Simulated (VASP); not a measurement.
# MnO (Fm-3m) in VASP: further runs

The runs below take MnO through single point, with r2SCAN+U.

All numbers are computed with VASP 6.6.1; they aren't measurements. Logs are shortened: lines on timing, memory, paths and dates and some standing lists are left out, and cuts for length are marked.

### 1 The cell of the first run

The structure is cubic, space group Fm-3m (No. 225). The conventional cell has a = 4.444 Å, b = 4.444 Å, c = 4.444 Å, α = 90.00°, β = 90.00°, γ = 90.00°. Within 2.9 Å of Mn (site symmetry m-3m) lie 6 O at 2.22 Å. Within 2.9 Å of O (site symmetry m-3m) lie 6 Mn at 2.22 Å.

### 2 Single point, r2SCAN+U, collinear spin, ferromagnetic start

POSCAR

```
MnO
1.0
    0.0000000000      2.2220003300      2.2220003300
    2.2220003300      0.0000000000      2.2220003300
    2.2220003300      2.2220003300      0.0000000000
Mn O
1 1
Direct
    0.0000000000      0.0000000000      0.0000000000
    0.5000000000      0.5000000000      0.5000000000
```

INCAR.step1

```
  PREC = Accurate
  ENCUT = 660
  ISMEAR = 0
  SIGMA = 0.05
  LREAL = F
  LASPH = T
  NELM = 200
  ISPIN = 2
  MAGMOM = 5 0
  LMAXMIX = 4
  LDAU = T
  LDAUTYPE = 2
  LDAUL = 2 -1
  LDAUU = 1 0
  LDAUJ = 0 0
  NBANDS = 20
  GGA = PE
  ALGO = Normal
  EDIFF = 1E-5
  LWAVE = T
  LCHARG = F
  GGA_COMPAT = F
```

INCAR.step2

```
  PREC = Accurate
  ENCUT = 660
  EDIFF = 1E-6
  ISMEAR = 0
  SIGMA = 0.05
  LREAL = F
  LASPH = T
  NELM = 200
  ALGO = Normal
  ISIF = 2
  LWAVE = F
  LCHARG = F
  ISPIN = 2
  MAGMOM = 5 0
  LORBIT = 11
  LMAXMIX = 4
  LDAU = T
  LDAUTYPE = 2
  LDAUL = 2 -1
  LDAUU = 1 0
  LDAUJ = 0 0
  LDAUPRINT = 1
  METAGGA = R2SCAN
  LMIXTAU = T
  NBANDS = 20
  ISTART = 1
  GGA_COMPAT = F
```

KPOINTS

```
regular mesh
0
Gamma
  7 7 7
```

Potentials or basis: VASP PAW PBE potentials, release 64 (Mn_pv, O).

Command:

```bash
$ cat potpaw_PBE.64/Mn_pv/POTCAR potpaw_PBE.64/O/POTCAR > POTCAR
$ cp INCAR.step1 INCAR
$ mpirun -np 1 vasp_std > vasp.out
$ cp INCAR.step2 INCAR
$ mpirun -np 1 vasp_std > vasp.out
```

OUTCAR:

```text
PREC = Accurate
   ENCUT = 660
   EDIFF = 1E-6
   ISMEAR = 0
   LREAL = F
   LASPH = T
   NELM = 200
   ISIF = 2
   ISPIN = 2
   LORBIT = 11
   METAGGA = R2SCAN
   ISTART = 1

 ion  position               nearest neighbor table
   1  0.000  0.000  0.000-   2 2.22   2 2.22   2 2.22   2 2.22   2 2.22   2 2.22
   2  0.500  0.500  0.500-   1 2.22   1 2.22   1 2.22   1 2.22   1 2.22   1 2.22

  LATTYP: Found a face centered cubic cell.
 ALAT       =     4.4440006600

  Lattice vectors:

 A1 = (   0.0000000000,   2.2220003300,   2.2220003300)
 A2 = (   2.2220003300,   0.0000000000,   2.2220003300)
 A3 = (   2.2220003300,   2.2220003300,   0.0000000000)

Analysis of symmetry for initial positions (statically):
=====================================================================
 Subroutine PRICEL returns:
 Original cell was already a primitive cell.

 Routine SETGRP: Setting up the symmetry group for a
 face centered cubic supercell.

 Subroutine GETGRP returns: Found 48 space group operations
 (whereof 48 operations were pure point group operations)
 out of a pool of 48 trial point group operations.

The static configuration has the point symmetry O_h .

Analysis of symmetry for dynamics (positions and initial velocities):
=====================================================================
 Subroutine PRICEL returns:
 Original cell was already a primitive cell.

 Routine SETGRP: Setting up the symmetry group for a
 face centered cubic supercell.

 Subroutine GETGRP returns: Found 48 space group operations
 (whereof 48 operations were pure point group operations)
 out of a pool of 48 trial point group operations.

The dynamic configuration has the point symmetry O_h .

Analysis of structural, dynamic, and magnetic symmetry:
=====================================================================
 Subroutine PRICEL returns:
 Original cell was already a primitive cell.

 Routine SETGRP: Setting up the symmetry group for a
 face centered cubic supercell.

 Subroutine GETGRP returns: Found 48 space group operations
 (whereof 48 operations were pure point group operations)
 out of a pool of 48 trial point group operations.

The overall configuration has the point symmetry O_h .

 Subroutine INISYM returns: Found 48 space group operations
 (whereof 48 operations are pure point group operations),
 and found     1 'primitive' translations

----------------------------------------------------------------------------------------

                                     Primitive cell

  volume of cell :      21.9413

  direct lattice vectors                    reciprocal lattice vectors
     0.000000000  2.222000330  2.222000330    -0.225022469  0.225022469  0.225022469
     2.222000330  0.000000000  2.222000330     0.225022469 -0.225022469  0.225022469
     2.222000330  2.222000330  0.000000000     0.225022469  0.225022469 -0.225022469

  length of vectors
     3.142383002  3.142383002  3.142383002     0.389750349  0.389750349  0.389750349

  position of ions in fractional coordinates (direct lattice)
     0.000000000  0.000000000  0.000000000
     0.500000000  0.500000000  0.500000000

  ion indices of the primitive-cell ions
   primitive index   ion index
                 1           1
                 2           2

----------------------------------------------------------------------------------------

 KPOINTS: regular mesh

Automatic generation of k-mesh.
 Grid dimensions read from file:
 generate k-points for:    7    7    7

 Generating k-lattice:

  Cartesian coordinates                     Fractional coordinates (reciprocal lattice)
    -0.032146067  0.032146067  0.032146067     0.142857143  0.000000000  0.000000000
     0.032146067 -0.032146067  0.032146067     0.000000000  0.142857143  0.000000000
     0.032146067  0.032146067 -0.032146067     0.000000000  0.000000000  0.142857143

  Length of vectors
     0.055678621  0.055678621  0.055678621

  Shift w.r.t. Gamma in fractional coordinates (k-lattice)
     0.000000000  0.000000000  0.000000000

 Subroutine IBZKPT returns following result:
 ===========================================

 Found     20 irreducible k-points:

 Following reciprocal coordinates:
            Coordinates               Weight
  0.000000  0.000000  0.000000      1.000000
  0.142857  0.000000  0.000000      8.000000
  0.285714  0.000000  0.000000      8.000000
  0.428571  0.000000  0.000000      8.000000
  0.142857  0.142857  0.000000      6.000000
  0.285714  0.142857  0.000000     24.000000
[... 12 lines left out ...]
 -0.428571  0.428571  0.142857     24.000000
 -0.285714  0.428571  0.142857     24.000000
   k-points           NKPTS =     20   k-points in BZ     NKDIM =     20   number of bands    NBANDS=     20
   number of dos      NEDOS =    301   number of ions     NIONS =      2
   total plane-waves  NPLWV =  21952
   dimension x,y,z NGX =    28 NGY =   28 NGZ =   28
   dimension x,y,z NGXF=    56 NGYF=   56 NGZF=   56
   ions per type =               1   1
   NGX,Y,Z   is equivalent  to a cutoff of  14.81, 14.81, 14.81 a.u.
   NGXF,Y,Z  is equivalent  to a cutoff of  29.63, 29.63, 29.63 a.u.
 SYSTEM =  unknown system
   PREC   = accura    normal or accurate (medium, high low for compatibility)
   ISTART =      1    job   : 0-new  1-cont  2-samecut
   ICHARG =      0    charge: 1-file 2-atom 10-const
   ISPIN  =      2    spin polarized calculation?
   LNONCOLLINEAR =      F non collinear calculations
   LSORBIT =      F    spin-orbit coupling
   LASPH  =      T    aspherical Exc in radial PAW
   ENCUT  =  660.0 eV  48.51 Ry    6.96 a.u.   6.58  6.58  6.58*2*pi/ulx,y,z
   NELM   =    200;   NELMIN=  2; NELMDL=  0     # of ELM steps
   EDIFF  = 0.1E-05   stopping-criterion for ELM
   LREAL  =      F    real-space projection
   EDIFFG = 0.1E-04   stopping-criterion for IOM
   NSW    =      0    number of steps for IOM
   IBRION =     -1    ionic relax: 0-MD 1-quasi-New 2-CG
   NFREE  =      0    steps in history (QN), initial steepest desc. (CG)
   ISIF   =      2    stress and relaxation
   ISYM   =      2    0-nonsym 1-usesym 2-fastsym
   POTIM  = 0.5000    time-step for ionic-motion
   TEBEG  =    0.0;   TEEND  =   0.0 temperature during run
   PSTRESS=    0.0 pullay stress
   NELECT =      19.0000    total number of electrons
   NUPDOWN=      -1.0000    fix difference up-down
   EMIN   =  10.00;   EMAX   =-10.00  energy-range for DOS
   EFERMI =   0.00;   METHOD = LEGACY
   ISMEAR =     0;   SIGMA  =   0.05  broadening in eV -4-tet -1-fermi 0-gaus
   EFERMI_NEDOS =   21; number of points for ismear=-14 and -15
   IALGO  =     38    algorithm
   IMIX   =      4    mixing-type and parameters
     AMIX     =   0.40;   BMIX     =  1.00
     AMIX_MAG =   1.60;   BMIX_MAG =  1.00
  volume/ion in A,a.u.               =      10.97        74.03
  Fermi-wavevector in a.u.,A,eV,Ry     =   1.560409  2.948746 33.128523  2.434878
  Thomas-Fermi vector in A             =   2.663626
   LORBIT       =     11    0 simple, 1 ext, 2 COOP (PROOUT), +10 PAW based schemes
 LDA+U is selected, type is set to LDAUTYPE =  2
   angular momentum for each species LDAUL =     2   -1
   U (eV)           for each species LDAUU =   1.0  0.0
   J (eV)           for each species LDAUJ =   0.0  0.0
   METAGGA = R2SCAN    functional components
   LHFCALC =     F    Hartree Fock is set to
   AEXX    =    0.0000 exact exchange contribution
   IVDW    =     0    specifies the selected vdW correction
   LEPSILON=     F    determine dielectric tensor
   LRPA    =     F    only Hartree local field effects (RPA)
 spin polarized calculation
 Gauss-broadening in eV      SIGMA  =   0.05
  energy-cutoff  :      660.00
  volume of cell :       21.94
 maximum number of plane-waves:       869
 NGX is ok and might be reduce to    28

atom =   1  type =  1  l = 2

 onsite density matrix

spin component  1

  0.9370 -0.0000 -0.0000  0.0000  0.0000
 -0.0000  0.9370 -0.0000 -0.0000  0.0000
 -0.0000 -0.0000  0.9732 -0.0000 -0.0000
  0.0000 -0.0000 -0.0000  0.9370  0.0000
  0.0000  0.0000 -0.0000  0.0000  0.9732

spin component  2

  0.0208 -0.0000 -0.0000  0.0000 -0.0000
 -0.0000  0.0208 -0.0000 -0.0000 -0.0000
 -0.0000 -0.0000  0.0802  0.0000  0.0000
  0.0000 -0.0000  0.0000  0.0208 -0.0000
 -0.0000 -0.0000  0.0000 -0.0000  0.0802

 occupancies and eigenvectors

  o =  0.0208  v =  0.0000  0.0000  0.0000  0.0000  0.0000 -0.0012  0.0027 -0.0000  1.0000  0.0000      0.0000  0.0000  0.0000  0.0000  0.0000  0.0000  0.0000  0.0000  0.0000  0.0000
  o =  0.0208  v =  0.0000  0.0000  0.0000  0.0000  0.0000 -0.0024 -1.0000  0.0000  0.0027  0.0000      0.0000  0.0000  0.0000  0.0000  0.0000  0.0000  0.0000  0.0000  0.0000  0.0000
  o =  0.0208  v =  0.0000  0.0000  0.0000  0.0000  0.0000  1.0000 -0.0024  0.0000  0.0012  0.0000      0.0000  0.0000  0.0000  0.0000  0.0000  0.0000  0.0000  0.0000  0.0000  0.0000
  o =  0.0802  v =  0.0000  0.0000  0.0000  0.0000  0.0000 -0.0000  0.0000 -0.0111 -0.0000  0.9999      0.0000  0.0000  0.0000  0.0000  0.0000  0.0000  0.0000  0.0000  0.0000  0.0000
  o =  0.0802  v =  0.0000  0.0000  0.0000  0.0000  0.0000  0.0000 -0.0000 -0.9999  0.0000 -0.0111      0.0000  0.0000  0.0000  0.0000  0.0000  0.0000  0.0000  0.0000  0.0000  0.0000
  o =  0.9370  v =  0.0000  0.9728  0.0000 -0.2316 -0.0000  0.0000  0.0000  0.0000  0.0000  0.0000      0.0000  0.0000  0.0000  0.0000  0.0000  0.0000  0.0000  0.0000  0.0000  0.0000
  o =  0.9370  v =  1.0000  0.0000  0.0000  0.0000  0.0000  0.0000  0.0000  0.0000  0.0000  0.0000      0.0000  0.0000  0.0000  0.0000  0.0000  0.0000  0.0000  0.0000  0.0000  0.0000
  o =  0.9370  v =  0.0000 -0.2316  0.0000 -0.9728 -0.0000  0.0000  0.0000  0.0000  0.0000  0.0000      0.0000  0.0000  0.0000  0.0000  0.0000  0.0000  0.0000  0.0000  0.0000  0.0000
  o =  0.9732  v =  0.0000 -0.0000 -0.0015  0.0000 -1.0000  0.0000  0.0000  0.0000  0.0000  0.0000      0.0000  0.0000  0.0000  0.0000  0.0000  0.0000  0.0000  0.0000  0.0000  0.0000
  o =  0.9732  v =  0.0000  0.0000 -1.0000 -0.0000  0.0015  0.0000  0.0000  0.0000  0.0000  0.0000      0.0000  0.0000  0.0000  0.0000  0.0000  0.0000  0.0000  0.0000  0.0000  0.0000

 number of electron      18.9999998 magnetization       5.0000081

 Free energy of the ion-electron system (eV)
  ---------------------------------------------------
  ext. energy  EPLUGINS =         0.00000000
  ---------------------------------------------------
  free energy    TOTEN  =       -24.26535134 eV

  energy without entropy =      -24.26535122  energy(sigma->0) =      -24.26535128

 E-fermi :   7.1451     XC(G=0): -12.5322

 val. band max:        6.9936937256   @ k =   0.4286   0.0000   0.0000
 cond. band min:       7.2730539767   @ k =   0.0000   0.0000   0.0000
 fundamental gap:      0.2793602510
 Fermi energy:         7.1451196782

 spin component 1

 k-point     1 :       0.0000    0.0000    0.0000
  band No.  band energies     occupation
      1     -45.2341      1.00000
      2     -45.2341      1.00000
      3     -45.2341      1.00000
      4     -13.8563      1.00000
      5       3.3802      1.00000
      6       3.3802      1.00000
[... 12 lines left out ...]
     19      28.0138      0.00000
[... 420 lines left out ...]
      3     -45.2536      1.00000
      4     -12.8868      1.00000
      5       0.4818      1.00000
      6       0.6777      1.00000
[... 12 lines left out ...]
     19      31.9746      0.00000
     20      34.4725      0.00000
 Fermi energy:         7.1451196782

 spin component 2

 k-point     1 :       0.0000    0.0000    0.0000
  band No.  band energies     occupation
      1     -38.8156      1.00000
      2     -38.8156      1.00000
      3     -38.8156      1.00000
      4     -13.3722      1.00000
      5       4.0885      1.00000
      6       4.0885      1.00000
[... 12 lines left out ...]
     19      31.2044      0.00000
[... 421 lines left out ...]
      4     -12.3398      1.00000
      5       1.5487      1.00000
      6       1.5751      1.00000
[... 12 lines left out ...]
     19      35.7736      0.00000
     20      36.1219      0.00000

------------------------ aborting loop because EDIFF is reached ----------------------------------------

  FORCE on cell =-STRESS in cart. coord.  units (eV):
  Direction    XX          YY          ZZ          XY          YZ          ZX
  --------------------------------------------------------------------------------------
  -------------------------------------------------------------------------------------
  Total        0.1684469      0.1684469      0.1684469      0.0000000      0.0000000      0.0000000
  in kB       12.3001752     12.3001752     12.3001752      0.0000000      0.0000000      0.0000000
  external PRESSURE =      12.3001752 kB  Pullay stress =       0.0000000 kB

 VOLUME and BASIS-vectors are now :
 -----------------------------------------------------------------------------
  energy-cutoff  :      660.00
  volume of cell :       21.94
      direct lattice vectors                 reciprocal lattice vectors
     0.000000000  2.222000330  2.222000330    -0.225022469  0.225022469  0.225022469
     2.222000330  0.000000000  2.222000330     0.225022469 -0.225022469  0.225022469
     2.222000330  2.222000330  0.000000000     0.225022469  0.225022469 -0.225022469

 POSITION                                       TOTAL-FORCE (eV/Angst)
 -----------------------------------------------------------------------------------
      0.00000      0.00000      0.00000        -0.000000     -0.000000     -0.000000
      2.22200      2.22200      2.22200         0.000000      0.000000      0.000000
 -----------------------------------------------------------------------------------
    total drift:                                0.000000      0.000000      0.000000

  FREE ENERGIE OF THE ION-ELECTRON SYSTEM (eV)
  ---------------------------------------------------
  free  energy   TOTEN  =       -24.2653513443 eV

  energy  without entropy=      -24.2653512166  energy(sigma->0) =      -24.26535128

 total charge

# of ion       s       p       d       tot
------------------------------------------
    1        0.208   6.173   4.961  11.342
    2        1.554   3.481   0.000   5.035
--------------------------------------------------
tot          1.762   9.654   4.961  16.377

 magnetization (x)

# of ion       s       p       d       tot
------------------------------------------
    1        0.028   0.022   4.526   4.577
    2        0.030   0.181   0.000   0.211
--------------------------------------------------
tot          0.058   0.204   4.526   4.788
```

It took 1.8 min on 1 thread of Intel Xeon (Emerald Rapids), shared host; peak memory 0.19 GiB.

Results:

* Free energy: -24.2654 eV
* Pressure: 1.2 GPa
* Band gap on the k mesh: 0.28 eV (least direct gap 2.99 eV)
* Net moment: 5.00 μB per cell
* Site moments: Mn +4.58; O +0.21 μB
* Valence electrons inside the program's atomic spheres: Mn 11.34; O 5.04

Levels at points of the mesh, in eV from the valence-band top:
Spin up:
```
           k point  band 8  band 9  band 10  band 11  band 12  band 13  band 14  band 15  band 16  band 17
(0.00, 0.00, 0.00)   -3.42   -3.42    -3.42    -3.17    -3.17     0.28    15.06    17.23    17.23    17.23
```
Spin down:
```tsv
k point	band 3	band 4	band 5	band 6	band 7	band 8	band 9	band 10	band 11	band 12
(0.00, 0.00, 0.00)	-45.81	-20.37	-2.91	-2.91	-2.91	2.03	2.68	2.68	2.68	3.36
```

Eigenvalues of the final occupation matrices:
```
    site  spin  trace               eigenvalues
site 1 d     1   4.76  0.94 0.94 0.94 0.97 0.97
site 1 d     2   0.22  0.02 0.02 0.02 0.08 0.08
```

Caveat: the PAW data sets were made with another functional, which shifts forces and pressure a little; an odd mesh through Γ misses points on the zone boundary, where band edges can lie; a cell with one magnetic atom can't hold antiferromagnetic order, which such compounds often take.

### 3 Single point, r2SCAN+U, collinear spin, ferromagnetic start

POSCAR is that of step 2.

INCAR.step1

```
PREC     = Accurate       # precision mode
ENCUT    = 660            # plane-wave cutoff, eV
ISMEAR   = 0              # smearing method
SIGMA    = 0.05           # smearing width, eV
LREAL    = F              # projectors in reciprocal space
LASPH    = T              # aspherical terms in the spheres
NELM     = 200            # most SCF steps
ISPIN    = 2              # spin polarisation
MAGMOM   = 4.71 0.26      # initial moments
LMAXMIX  = 4              # l up to which the mixer works
LDAU     = T              # DFT+U
LDAUTYPE = 2            
LDAUL    = 2 -1           # shell
LDAUU    = 1 0            # U, eV
LDAUJ    = 0 0          
NBANDS   = 20             # bands
GGA      = PE             # functional
ALGO     = Normal         # electronic algorithm
EDIFF    = 1E-5           # SCF threshold, eV
LWAVE    = T              # write WAVECAR
LCHARG   = F              # write CHGCAR
GGA_COMPAT= F
```

INCAR.step2

```
PREC     = Accurate       # precision mode
ENCUT    = 660            # plane-wave cutoff, eV
EDIFF    = 1E-6           # SCF threshold, eV
ISMEAR   = 0              # smearing method
SIGMA    = 0.05           # smearing width, eV
LREAL    = F              # projectors in reciprocal space
LASPH    = T              # aspherical terms in the spheres
NELM     = 200            # most SCF steps
ALGO     = Normal         # electronic algorithm
ISIF     = 2              # what is computed and relaxed
LWAVE    = F              # write WAVECAR
LCHARG   = T              # write CHGCAR
ISPIN    = 2              # spin polarisation
MAGMOM   = 4.71 0.26      # initial moments
LORBIT   = 11             # projections on sites
LMAXMIX  = 4              # l up to which the mixer works
LDAU     = T              # DFT+U
LDAUTYPE = 2            
LDAUL    = 2 -1           # shell
LDAUU    = 1 0            # U, eV
LDAUJ    = 0 0          
LDAUPRINT= 1            
METAGGA  = R2SCAN         # meta-GGA
LMIXTAU  = T            
LELF     = T              # ELF
LVHAR    = T            
NBANDS   = 20             # bands
ISTART   = 1            
GGA_COMPAT= F
```

KPOINTS

```
Automatic mesh
0
Gamma
  7 7 7
```

Potentials or basis: VASP PAW PBE potentials, release 64 (Mn_pv, O).

Command:

```bash
$ cat potpaw_PBE.64/Mn_pv/POTCAR potpaw_PBE.64/O/POTCAR > POTCAR
$ cp INCAR.step1 INCAR
$ mpirun -np 1 vasp_std > vasp.out
$ cp INCAR.step2 INCAR
$ mpirun -np 1 vasp_std > vasp.out
```

It took 2.5 min on 1 thread of Intel Xeon (Emerald Rapids), shared host; peak memory 0.19 GiB.

The run converged. Its results:

```yaml
Free_energy: -24.2654 eV
Pressure: 1.2 GPa
Band_gap_on_the_k_mesh: 0.28 eV (least direct gap 2.99 eV)
Net_moment: 5.00 μB per cell
Site_moments: Mn +4.58; O +0.21 μB
Valence_electrons_inside_the_program's_atomic_spheres: Mn 11.34; O 5.04
```

Levels at points of the mesh, in eV from the valence-band top:
Spin up:
```tsv
k point	band 10	band 11	band 12	band 13	band 14	band 15
(0.00, 0.00, 0.00)	-3.42	-3.17	-3.17	0.28	15.06	17.23
```
Spin down:
```
           k point  band 3  band 4  band 5  band 6  band 7  band 8  band 9  band 10  band 11  band 12
(0.00, 0.00, 0.00)  -45.81  -20.37   -2.91   -2.91   -2.91    2.03    2.68     2.68     2.68     3.36
```

Eigenvalues of the final occupation matrices:
| site | spin | trace | eigenvalues |
| --- | --- | --- | --- |
| site 1 d | 1 | 4.76 | 0.94 0.94 0.94 0.97 0.97 |
| site 1 d | 2 | 0.22 | 0.02 0.02 0.02 0.08 0.08 |

Caveat: the PAW data sets were made with another functional, which shifts forces and pressure a little; an odd mesh through Γ misses points on the zone boundary, where band edges can lie; a cell with one magnetic atom can't hold antiferromagnetic order, which such compounds often take. The state reached can hang on the start; a lower one may exist.
